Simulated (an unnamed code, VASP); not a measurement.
**WSe2 in VASP and in the unnamed code**

File POSCAR:

```
WSe2
1.0
    3.3153441817      0.0000000000      0.0000000000
   -1.6576720909      2.8711722836      0.0000000000
    0.0000000000      0.0000000000      6.5191987047
W Se
1 2
Direct
    0.0000000000      0.0000000000      0.0000000000
    0.3333333333      0.6666666667      0.2571683813
    0.6666666667      0.3333333333      0.7428316187
```

The input INCAR.step1:

```
SYSTEM = WSe2
ALGO     = Normal         ! electronic algorithm
EDIFF    = 1E-5           ! SCF threshold, eV
ENCUT    = 520            ! plane-wave cutoff, eV
GGA      = PE             ! functional
ISIF     = 2              ! what is computed and relaxed
ISMEAR   = -1             ! smearing method
LASPH    = .True.         ! aspherical terms in the spheres
LCHARG   = .False.        ! write CHGCAR
LREAL    = .False.        ! projectors in reciprocal space
LWAVE    = .True.         ! write WAVECAR
NBANDS   = 20             ! bands
NELM     = 100            ! most SCF steps
PREC     = Accurate       ! precision mode
SIGMA    = 0.02           ! smearing width, eV
```

INCAR.step2

```
SYSTEM = WSe2
ALGO     = Normal         ! electronic algorithm
EDIFF    = 1E-7           ! SCF threshold, eV
ENCUT    = 520            ! plane-wave cutoff, eV
GGA      = PE             ! functional
HFSCREEN = 0.2079         ! screening, 1/A
ISIF     = 2              ! what is computed and relaxed
ISMEAR   = -1             ! smearing method
ISTART   = 1            
LASPH    = .True.         ! aspherical terms in the spheres
LCHARG   = .False.        ! write CHGCAR
LHFCALC  = .True.         ! exact exchange
LREAL    = .False.        ! projectors in reciprocal space
LWAVE    = .False.        ! write WAVECAR
NBANDS   = 20             ! bands
NELM     = 100            ! most SCF steps
PREC     = Accurate       ! precision mode
PRECFOCK = Normal       
SIGMA    = 0.02           ! smearing width, eV
```

Contents of KPOINTS:

```
k-points
0
Gamma
  6 6 2
  0 0 0
```

Input for the unnamed code:

```yaml
crystal:
  lattice:
    - [3.3153441817, 0.0, 0.0]
    - [-1.6576720909, 2.8711722836, 0.0]
    - [0.0, 0.0, 6.5191987047]
  atoms:
    - { symbol: W, position: [0.0, 0.0, 0.0] }
    - { symbol: Se, position: [0.3333333333, 0.6666666667, 0.2571683813] }
    - { symbol: Se, position: [0.6666666667, 0.3333333333, 0.7428316187] }
kpoints:
  mp_grid: { grid: [6, 6, 2] }
hamiltonian:
  xc: hse06
scf:
  occupations: { method: fermi_dirac, width: 0.02 }
  n_extra_bands: 4
output:
  forces: true
  stress: true
  eigenvalues: true
  write_density: true
  write_potential: true
  elf: true
  volumetric_format: npy
```

Alike in both runs: task single point; functional HSE06; k mesh 6 × 6 × 2; occupations fermi-dirac, width 0.02 eV; no spin polarisation.

```csv
,VASP,unnamed code
version,VASP 6.6.1,unnamed code
potentials or method,"VASP PAW PBE potentials, release 64 (W_sv, Se)","plane waves, PAW"
plane-wave cutoff (eV),520,420
valence electrons in the cell,26,46
```

|  | VASP | unnamed code | unnamed code less VASP |
| --- | --- | --- | --- |
| pressure (GPa) | -1.0 | -0.7 | +0.26 |
| traceless stress, the component that is largest in VASP (GPa) | 0.65 | 0.79 | +0.137 |
| rms of the force components (eV/Å) | 0.146 | 0.128 | -0.0179 |

Atom by atom the forces differ by 0.018 eV/Å (rms over components). VASP's potentials hold 26 valence electrons a cell and the unnamed code's 46, so a difference there can come from the potentials and not from the codes. The unnamed code's warnings: filled band counts differ across k points, stress exchange threshold loose, stress scf threshold loose.

The k mesh is coarse, so the values compare programs but aren't converged. Spin-orbit coupling is off throughout.

Time and hardware:

|  | VASP | unnamed code |
| --- | --- | --- |
| wall time | not given | 80 s |
| run on | 1 core | 4 threads |
| processor | AMD EPYC 9R45 (Zen 5) | not recorded |
| launch command | `mpirun -np 1 vasp_std > vasp.out` | `dft run input.yaml --threads 4 --pin off --max-ram 3686MiB --backend cpu --events-out ev --progress --plain --runs-dir out` |

Each run was timed once on a shared host, so it is rough. A time includes anything else that the run computed. The unnamed code was a development build.
